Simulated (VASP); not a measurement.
# B (Fm-3m) in VASP: a series of runs

The runs below take B through single point, with PBE, LDA.

Everything below comes from runs of VASP 6.6.1. Logs are shortened: lines on timing, memory, paths and dates and some standing lists are left out, and cuts for length are marked.

## Step 1: The cell of the first run

The structure is cubic, space group Fm-3m (No. 225). Conventional cell: a = 2.865 Å, b = 2.865 Å, c = 2.865 Å, α = 90.00°, β = 90.00°, γ = 90.00°. Within 2.7 Å of B (site symmetry m-3m) lie 12 B at 2.03 Å.

## Step 2: Single point, PBE

Contents of INCAR:

```
SYSTEM = B
ALGO = Normal
EDIFF = 1E-7
ENCUT = 520
GGA = PE
ISIF = 2
ISMEAR = -1
LASPH = .TRUE.
LCHARG = .TRUE.
LELF = .TRUE.
LREAL = .FALSE.
LVHAR = .TRUE.
LWAVE = .FALSE.
NBANDS = 8
NELM = 60
PREC = Accurate
SIGMA = 0.08
```

Contents of KPOINTS:

```
k-points
0
G
  16 16 16
  0 0 0
```

Contents of POSCAR:

```
B
1.0
    0.0000000000      1.4324167111      1.4324167111
    1.4324167111      0.0000000000      1.4324167111
    1.4324167111      1.4324167111      0.0000000000
B
1
Direct
    0.0000000000      0.0000000000      0.0000000000
```

Potentials or basis: VASP PAW PBE potentials, release 64 (B).

Run with:

```
> cat potpaw_PBE.64/B/POTCAR > POTCAR
> mpirun -np 1 vasp_std > vasp.out
```

OUTCAR:

```text
SYSTEM = B
   EDIFF = 1E-7
   ENCUT = 520
   GGA = PE
   ISIF = 2
   ISMEAR = -1
   LASPH = .TRUE.
   LREAL = .FALSE.
   NELM = 60
   PREC = Accurate

 ion  position               nearest neighbor table
   1  0.000  0.000  0.000-

  LATTYP: Found a face centered cubic cell.
 ALAT       =     2.8648334222

  Lattice vectors:

 A1 = (   0.0000000000,   1.4324167111,   1.4324167111)
 A2 = (   1.4324167111,   0.0000000000,   1.4324167111)
 A3 = (   1.4324167111,   1.4324167111,   0.0000000000)

Analysis of symmetry for initial positions (statically):
=====================================================================
 Subroutine PRICEL returns:
 Original cell was already a primitive cell.

 Routine SETGRP: Setting up the symmetry group for a
 face centered cubic supercell.

 Subroutine GETGRP returns: Found 48 space group operations
 (whereof 48 operations were pure point group operations)
 out of a pool of 48 trial point group operations.

The static configuration has the point symmetry O_h .

Analysis of symmetry for dynamics (positions and initial velocities):
=====================================================================
 Subroutine PRICEL returns:
 Original cell was already a primitive cell.

 Routine SETGRP: Setting up the symmetry group for a
 face centered cubic supercell.

 Subroutine GETGRP returns: Found 48 space group operations
 (whereof 48 operations were pure point group operations)
 out of a pool of 48 trial point group operations.

The dynamic configuration has the point symmetry O_h .

 Subroutine INISYM returns: Found 48 space group operations
 (whereof 48 operations are pure point group operations),
 and found     1 'primitive' translations

----------------------------------------------------------------------------------------

                                     Primitive cell

  volume of cell :       5.8781

  direct lattice vectors                    reciprocal lattice vectors
     0.000000000  1.432416711  1.432416711    -0.349060435  0.349060435  0.349060435
     1.432416711  0.000000000  1.432416711     0.349060435 -0.349060435  0.349060435
     1.432416711  1.432416711  0.000000000     0.349060435  0.349060435 -0.349060435

  length of vectors
     2.025743140  2.025743140  2.025743140     0.604590408  0.604590408  0.604590408

  position of ions in fractional coordinates (direct lattice)
     0.000000000  0.000000000  0.000000000

[... 75 lines left out ...]
   EDIFF  = 0.1E-06   stopping-criterion for ELM
   LREAL  =      F    real-space projection
   EDIFFG = 0.1E-05   stopping-criterion for IOM
   NSW    =      0    number of steps for IOM
   IBRION =     -1    ionic relax: 0-MD 1-quasi-New 2-CG
   NFREE  =      0    steps in history (QN), initial steepest desc. (CG)
   ISIF   =      2    stress and relaxation
   ISYM   =      2    0-nonsym 1-usesym 2-fastsym
   POTIM  = 0.5000    time-step for ionic-motion
   TEBEG  =    0.0;   TEEND  =   0.0 temperature during run
   PSTRESS=    0.0 pullay stress
   NELECT =       3.0000    total number of electrons
   NUPDOWN=      -1.0000    fix difference up-down
   EMIN   =  10.00;   EMAX   =-10.00  energy-range for DOS
   EFERMI =   0.00;   METHOD = LEGACY
   ISMEAR =    -1;   SIGMA  =   0.08  broadening in eV -4-tet -1-fermi 0-gaus
   EFERMI_NEDOS =   21; number of points for ismear=-14 and -15
   IALGO  =     38    algorithm
   IMIX   =      4    mixing-type and parameters
     AMIX     =   0.40;   BMIX     =  1.00
     AMIX_MAG =   1.60;   BMIX_MAG =  1.00
  volume/ion in A,a.u.               =       5.88        39.67
  Fermi-wavevector in a.u.,A,eV,Ry     =   1.308286  2.472301 23.287882  1.711611
  Thomas-Fermi vector in A             =   2.438963
   LORBIT       =      0    0 simple, 1 ext, 2 COOP (PROOUT), +10 PAW based schemes
   GGA     = PE    functional components
   LHFCALC =     F    Hartree Fock is set to
   AEXX    =    0.0000 exact exchange contribution
   IVDW    =     0    specifies the selected vdW correction
   LEPSILON=     F    determine dielectric tensor
   LRPA    =     F    only Hartree local field effects (RPA)
 non-spin polarized calculation
  energy-cutoff  :      520.00
  volume of cell :        5.88
 maximum number of plane-waves:       169
   NGX =  7   NGY =  7   NGZ =  7

 number of electron       3.0000000 magnetization

 Free energy of the ion-electron system (eV)
  ---------------------------------------------------
  ext. energy  EPLUGINS =         0.00000000
  ---------------------------------------------------
  free energy    TOTEN  =        -5.35096396 eV

  energy without entropy =       -5.34621250  energy(sigma->0) =       -5.34858823

 E-fermi :  10.6024     XC(G=0): -13.0282

 val. band max:       10.5769080714   @ k =   0.5000   0.2500   0.1250
 cond. band min:      10.6076541539   @ k =   0.3750   0.0625   0.0000
 fundamental gap:      0.0307460825
 Fermi energy:        10.6024470502

 k-point     1 :       0.0000    0.0000    0.0000
  band No.  band energies     occupation
      1      -8.6257      2.00000
      2      26.6047      0.00000
      3      26.6047      0.00000
      4      26.6047      0.00000
      5      43.1042      0.00000
      6      43.1042      0.00000
      7      43.1042      0.00000
      8      46.8538      0.00000
[... 243 lines left out ...]
 k-point    24 :      -0.0625    0.0625    0.0000
  band No.  band energies     occupation
      1      -8.1700      2.00000
      2      25.0782      0.00000
      3      25.0801      0.00000
      4      26.6163      0.00000
      5      40.1294      0.00000
      6      43.6725      0.00000
      7      44.7855      0.00000
      8      51.0401      0.00000

 [... further k-points ...]

------------------------ aborting loop because EDIFF is reached ----------------------------------------

  FORCE on cell =-STRESS in cart. coord.  units (eV):
  Direction    XX          YY          ZZ          XY          YZ          ZX
  --------------------------------------------------------------------------------------
  -------------------------------------------------------------------------------------
  Total        0.0004473      0.0004473      0.0004473     -0.0000000      0.0000000     -0.0000000
  in kB        0.1219185      0.1219185      0.1219185     -0.0000000      0.0000000     -0.0000000
  external PRESSURE =       0.1219185 kB  Pullay stress =       0.0000000 kB

 VOLUME and BASIS-vectors are now :
 -----------------------------------------------------------------------------
  energy-cutoff  :      520.00
  volume of cell :        5.88
      direct lattice vectors                 reciprocal lattice vectors
     0.000000000  1.432416711  1.432416711    -0.349060435  0.349060435  0.349060435
     1.432416711  0.000000000  1.432416711     0.349060435 -0.349060435  0.349060435
     1.432416711  1.432416711  0.000000000     0.349060435  0.349060435 -0.349060435

 POSITION                                       TOTAL-FORCE (eV/Angst)
 -----------------------------------------------------------------------------------
      0.00000      0.00000      0.00000         0.000000      0.000000      0.000000
 -----------------------------------------------------------------------------------
    total drift:                                0.000000     -0.000000     -0.000000

  FREE ENERGIE OF THE ION-ELECTRON SYSTEM (eV)
  ---------------------------------------------------
  free  energy   TOTEN  =        -5.3509639596 eV

  energy  without entropy=       -5.3462125005  energy(sigma->0) =       -5.34858823
```

Run time: 13 s. Hardware: 1 thread of AMD EPYC 7R13, shared host; peak memory 0.08 GiB.

Results:

```yaml
Free_energy: -5.3510 eV
Pressure: 0.0 GPa
```

## Step 3: Single point, LDA (functional lda, volume scaled by 0.96)

Contents of INCAR:

```
SYSTEM = B
ALGO = Normal
EDIFF = 1E-6
ENCUT = 500
GGA = CA
GGA_COMPAT = .FALSE.
ISIF = 2
ISMEAR = -1
LASPH = .TRUE.
LCHARG = .TRUE.
LELF = .TRUE.
LREAL = .FALSE.
LVHAR = .TRUE.
LWAVE = .FALSE.
NBANDS = 8
NELM = 120
PREC = Accurate
SIGMA = 0.08
```

KPOINTS is that of step 2.

Contents of POSCAR:

```
B
1.0
    0.0000000000      1.4130573554      1.4130573554
    1.4130573554      0.0000000000      1.4130573554
    1.4130573554      1.4130573554      0.0000000000
B
1
Direct
    0.0000000000      0.0000000000      0.0000000000
```

Potentials or basis: VASP PAW LDA potentials, release 64 (B).

Run with:

```
> cat potpaw_LDA.64/B/POTCAR > POTCAR
> mpirun -np 1 vasp_std > vasp.out
```

Wall time 6.5 s (1 thread of Intel Xeon 8259CL, shared host); peak memory 0.11 GiB.

Results (log left out):

| Item | Value |
| --- | --- |
| Free energy | -6.1179 eV |
| Pressure | 2.9 GPa |

Levels at points of the mesh, in eV from the Fermi level:
```csv
k point,band 1,band 2,band 3,band 4,band 5,band 6
"(0.00, 0.00, 0.00)",-19.58,16.26,16.26,16.26,33.35,33.35
"(0.50, 0.00, 0.00)",-10.41,-5.57,13.24,13.24,30.01,30.01
"(0.50, 0.50, 0.00)",-7.53,-0.08,6.13,6.13,16.40,21.13
```

## Step 4: Single point, PBE

Contents of INCAR:

```
  ALGO = Normal
  EDIFF = 1E-6
  ENCUT = 500
  GGA = PE
  GGA_COMPAT = False
  ISIF = 2
  ISMEAR = -1
  LASPH = True
  LCHARG = True
  LELF = True
  LREAL = False
  LVHAR = True
  LWAVE = False
  NBANDS = 8
  NELM = 120
  PREC = Accurate
  SIGMA = 0.08
```

Contents of KPOINTS:

```
k-points
0
Gamma
  16 16 16
```

Contents of POSCAR:

```
B
1.0
    0.0000000000      1.4324167111      1.4324167111
    1.4324167111      0.0000000000      1.4324167111
    1.4324167111      1.4324167111      0.0000000000
B
1
Direct
    0.0000000000      0.0000000000      0.0000000000
```

Potentials or basis: VASP PAW PBE potentials, release 64 (B).

Run with:

```
> cat potpaw_PBE.64/B/POTCAR > POTCAR
> mpirun -np 1 vasp_std > vasp.out
```

Wall time 5.9 s (1 thread of Intel Xeon 8259CL, shared host); peak memory 0.11 GiB.

Results (log left out):

```
Free energy : -5.3506 eV
Pressure    : 0.1 GPa
```

Levels at points of the mesh, in eV from the Fermi level:
| k point | band 1 | band 2 | band 3 | band 4 | band 5 |
| --- | --- | --- | --- | --- | --- |
| (0.00, 0.00, 0.00) | -19.23 | 16.00 | 16.00 | 16.00 | 32.50 |
| (0.50, 0.00, 0.00) | -10.04 | -5.67 | 13.05 | 13.05 | 29.26 |
| (0.50, 0.50, 0.00) | -7.24 | -0.28 | 6.09 | 6.09 | 16.00 |

## Step 5: Single point, LDA

Contents of INCAR:

```
SYSTEM = B
PREC = Accurate
ENCUT = 500
EDIFF = 1E-6
ISMEAR = -1
SIGMA = 0.08
LREAL = .False.
LASPH = .True.
NELM = 120
ALGO = Normal
ISIF = 2
LWAVE = .False.
LCHARG = .False.
GGA = CA
NBANDS = 8
GGA_COMPAT = .False.
```

Contents of KPOINTS:

```
Automatic mesh
0
Gamma
  16 16 16
  0 0 0
```

POSCAR is that of step 4.

Potentials or basis: VASP PAW LDA potentials, release 64 (B).

Run with:

```
> cat potpaw_LDA.64/B/POTCAR > POTCAR
> mpirun -np 1 vasp_std > vasp.out
```

OUTCAR:

```text
SYSTEM = B
   PREC = Accurate
   ENCUT = 500
   EDIFF = 1E-6
   ISMEAR = -1
   LREAL = .False.
   LASPH = .True.
   NELM = 120
   ISIF = 2
   GGA = CA

 ion  position               nearest neighbor table
   1  0.000  0.000  0.000-

  LATTYP: Found a face centered cubic cell.
 ALAT       =     2.8648334222

  Lattice vectors:

 A1 = (   0.0000000000,   1.4324167111,   1.4324167111)
 A2 = (   1.4324167111,   0.0000000000,   1.4324167111)
 A3 = (   1.4324167111,   1.4324167111,   0.0000000000)

Analysis of symmetry for initial positions (statically):
=====================================================================
 Subroutine PRICEL returns:
 Original cell was already a primitive cell.

 Routine SETGRP: Setting up the symmetry group for a
 face centered cubic supercell.

 Subroutine GETGRP returns: Found 48 space group operations
 (whereof 48 operations were pure point group operations)
 out of a pool of 48 trial point group operations.

The static configuration has the point symmetry O_h .

Analysis of symmetry for dynamics (positions and initial velocities):
=====================================================================
 Subroutine PRICEL returns:
 Original cell was already a primitive cell.

 Routine SETGRP: Setting up the symmetry group for a
 face centered cubic supercell.

 Subroutine GETGRP returns: Found 48 space group operations
 (whereof 48 operations were pure point group operations)
 out of a pool of 48 trial point group operations.

The dynamic configuration has the point symmetry O_h .

 Subroutine INISYM returns: Found 48 space group operations
 (whereof 48 operations are pure point group operations),
 and found     1 'primitive' translations

----------------------------------------------------------------------------------------

                                     Primitive cell
[... 108 lines left out ...]
     AMIX     =   0.40;   BMIX     =  1.00
     AMIX_MAG =   1.60;   BMIX_MAG =  1.00
  volume/ion in A,a.u.               =       5.88        39.67
  Fermi-wavevector in a.u.,A,eV,Ry     =   1.308286  2.472301 23.287882  1.711611
  Thomas-Fermi vector in A             =   2.438963
   LORBIT       =      0    0 simple, 1 ext, 2 COOP (PROOUT), +10 PAW based schemes
   GGA     = CA    functional components
   LHFCALC =     F    Hartree Fock is set to
   AEXX    =    0.0000 exact exchange contribution
   IVDW    =     0    specifies the selected vdW correction
   LEPSILON=     F    determine dielectric tensor
   LRPA    =     F    only Hartree local field effects (RPA)
 non-spin polarized calculation
  energy-cutoff  :      500.00
  volume of cell :        5.88
 maximum number of plane-waves:       169
   NGX =  7   NGY =  7   NGZ =  7

 number of electron       3.0000000 magnetization

 Free energy of the ion-electron system (eV)
  ---------------------------------------------------
  ext. energy  EPLUGINS =         0.00000000
  ---------------------------------------------------
  free energy    TOTEN  =        -6.11374625 eV

  energy without entropy =       -6.10913527  energy(sigma->0) =       -6.11144076

 E-fermi :  10.8066     XC(G=0): -13.0378

 val. band max:       10.7814484943   @ k =  -0.3750   0.5000   0.1250
 cond. band min:      10.8335042265   @ k =   0.3750   0.0625   0.0000
 fundamental gap:      0.0520557322
 Fermi energy:        10.8065536117

 k-point     1 :       0.0000    0.0000    0.0000
  band No.  band energies     occupation
      1      -8.2757      2.00000
      2      26.4746      0.00000
      3      26.4746      0.00000
      4      26.4746      0.00000
      5      43.4056      0.00000
      6      43.4056      0.00000
      7      43.4056      0.00000
      8      47.2226      0.00000
[... 243 lines left out ...]
 k-point    24 :      -0.0625    0.0625    0.0000
  band No.  band energies     occupation
      1      -7.8246      2.00000
      2      25.0062      0.00000
      3      25.0119      0.00000
      4      26.4831      0.00000
      5      40.4069      0.00000
      6      43.9737      0.00000
      7      45.0316      0.00000
      8      51.3083      0.00000

 [... further k-points ...]

------------------------ aborting loop because EDIFF is reached ----------------------------------------

  FORCE on cell =-STRESS in cart. coord.  units (eV):
  Direction    XX          YY          ZZ          XY          YZ          ZX
  --------------------------------------------------------------------------------------
  -------------------------------------------------------------------------------------
  Total       -0.3112058     -0.3112058     -0.3112058      0.0000000      0.0000000     -0.0000000
  in kB      -84.8242630    -84.8242630    -84.8242630      0.0000000      0.0000000     -0.0000000
  external PRESSURE =     -84.8242630 kB  Pullay stress =       0.0000000 kB

 VOLUME and BASIS-vectors are now :
 -----------------------------------------------------------------------------
  energy-cutoff  :      500.00
  volume of cell :        5.88
      direct lattice vectors                 reciprocal lattice vectors
     0.000000000  1.432416711  1.432416711    -0.349060435  0.349060435  0.349060435
     1.432416711  0.000000000  1.432416711     0.349060435 -0.349060435  0.349060435
     1.432416711  1.432416711  0.000000000     0.349060435  0.349060435 -0.349060435

 POSITION                                       TOTAL-FORCE (eV/Angst)
 -----------------------------------------------------------------------------------
      0.00000      0.00000      0.00000        -0.000000     -0.000000     -0.000000
 -----------------------------------------------------------------------------------
    total drift:                                0.000000     -0.000000     -0.000000

  FREE ENERGIE OF THE ION-ELECTRON SYSTEM (eV)
  ---------------------------------------------------
  free  energy   TOTEN  =        -6.1137462536 eV

  energy  without entropy=       -6.1091352740  energy(sigma->0) =       -6.11144076
```

OSZICAR:

```text
N       E                     dE             d eps       ncg     rms          rms(c)
DAV:   1    -0.441085086402E+01   -0.44109E+01   -0.15275E+03  2624   0.283E+02
DAV:   2    -0.612030922564E+01   -0.17095E+01   -0.16117E+01  3104   0.329E+01
DAV:   3    -0.612188695767E+01   -0.15777E-02   -0.15777E-02  2504   0.102E+00
DAV:   4    -0.612188701136E+01   -0.53688E-07   -0.52949E-07  3384   0.590E-03
DAV:   5    -0.612188701034E+01    0.10132E-08   -0.12346E-11  2560   0.173E-05    0.129E+00
DAV:   6    -0.611651454617E+01    0.53725E-02   -0.30188E-04  2640   0.117E-01    0.778E-01
DAV:   7    -0.611374947393E+01    0.27651E-02   -0.58973E-04  2512   0.173E-01    0.276E-02
DAV:   8    -0.611374662872E+01    0.28452E-05   -0.15122E-06  2536   0.114E-02    0.922E-03
DAV:   9    -0.611374625364E+01    0.37508E-06   -0.10390E-07  1392   0.224E-03
   1 F= -.61137463E+01 E0= -.61114408E+01  d E =-.461098E-02
```

stdout:

```text
POSCAR found type information on POSCAR B
 POSCAR found :  1 types and       1 ions
 scaLAPACK will be used
 LDA part: xc-table for (Slater(with rela. corr.)+CA(PZ))
 , standard interpolation
 POSCAR, INCAR and KPOINTS ok, starting setup
 FFT: planning ... GRIDC
 FFT: planning ... GRID_SOFT
 FFT: planning ... GRID
 WAVECAR not read
 entering main loop
```

It took 5.4 s on 1 thread of Intel Xeon 8259CL, shared host; peak memory 0.11 GiB.

What came out:

* Free energy: -6.1137 eV
* Pressure: -8.5 GPa

## Step 6: Overview

```csv
level,potentials or basis,cell,cutoff (eV),gap on the mesh (eV),pressure (GPa)
PBE,"VASP PAW PBE potentials, release 64 (B)","a = 2.026 Å, angles 60.0°, 1 atom",520,none,0.0
LDA,"VASP PAW LDA potentials, release 64 (B)","a = 1.998 Å, angles 60.0°, 1 atom",500,none,2.9
PBE,"VASP PAW PBE potentials, release 64 (B)","a = 2.026 Å, angles 60.0°, 1 atom",500,none,0.1
LDA,"VASP PAW LDA potentials, release 64 (B)","a = 2.026 Å, angles 60.0°, 1 atom",500,none,-8.5
```

Alike in all rows: task single point; no spin polarisation; k mesh 16 × 16 × 16; smearing fermi-dirac 0.08 eV.

Total energies depend on the potentials used, so only differences within one code and one set of settings carry meaning.
